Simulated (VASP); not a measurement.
# Ho2BN3: single point with PBE

Crystal: Ho2BN3.

```
Ho B N
1.0
     7.21205    0.00000    0.00000
    -3.60602    6.24582    0.00000
     0.00000    0.00000    5.29661
Ho B N
2 1 3
Direct
  0.33333 0.66667 0.00000
  0.66667 0.33333 0.00000
  0.00000 0.00000 0.00000
  0.50000 0.00000 0.00000
  0.00000 0.50000 0.00000
  0.50000 0.50000 0.00000
```

The cell was generated, and may not be a known phase.

| Item | Value |
| --- | --- |
| Program | VASP 6.6.1 |
| Task | single point |
| Functional | PBE |
| Potentials or basis | VASP PAW PBE potentials, release 64 (Ho_3, B, N), 4f in core |
| Cutoff | 600 eV |
| k mesh | 6 × 6 × 4 |
| Occupations | gaussian, width 0.1 eV |
| Spin | no spin polarisation |
| Dipole correction | no |
| Further INCAR settings | ALGO = Normal; EDIFF = 1e-06; NBANDS = 27 |

* Pressure: 0.3 GPa
* Band gap on the k mesh: zero (bands 18 and 19 overlap by 0.41 eV)

Stress tensor (GPa, compression positive):
```
0.45 0.00 0.00
0.00 0.45 0.00
0.00 0.00 0.14
```

Levels at points of the mesh, in eV from the Fermi level:
```tsv
k point	band 16	band 17	band 18	band 19	band 20	band 21
(0.00, 0.00, 0.00)	-0.22	0.04	0.04	0.12	0.85	1.52
(0.50, 0.00, 0.00)	-0.69	-0.53	-0.42	0.31	0.57	0.76
(0.00, 0.00, 0.50)	-0.64	0.08	0.08	0.12	0.59	1.53
(0.50, 0.00, 0.50)	-0.92	-0.68	-0.50	0.32	0.44	0.68
```

Wall time 3.6 min on 1 thread of Intel(R) Xeon(R) Platinum 8259CL CPU @ 2.50GHz (Skylake/Cascade Lake), with other jobs on the host, peak memory 0.46 GiB.

Caveat: spin-orbit coupling is left out, which moves the levels of the heavy elements; the 4f electrons are frozen in the core, so they carry no moment and show no levels; the run has no spin polarisation. Spin polarisation is off, so any magnetic state and its effect on volume and gap are missing.
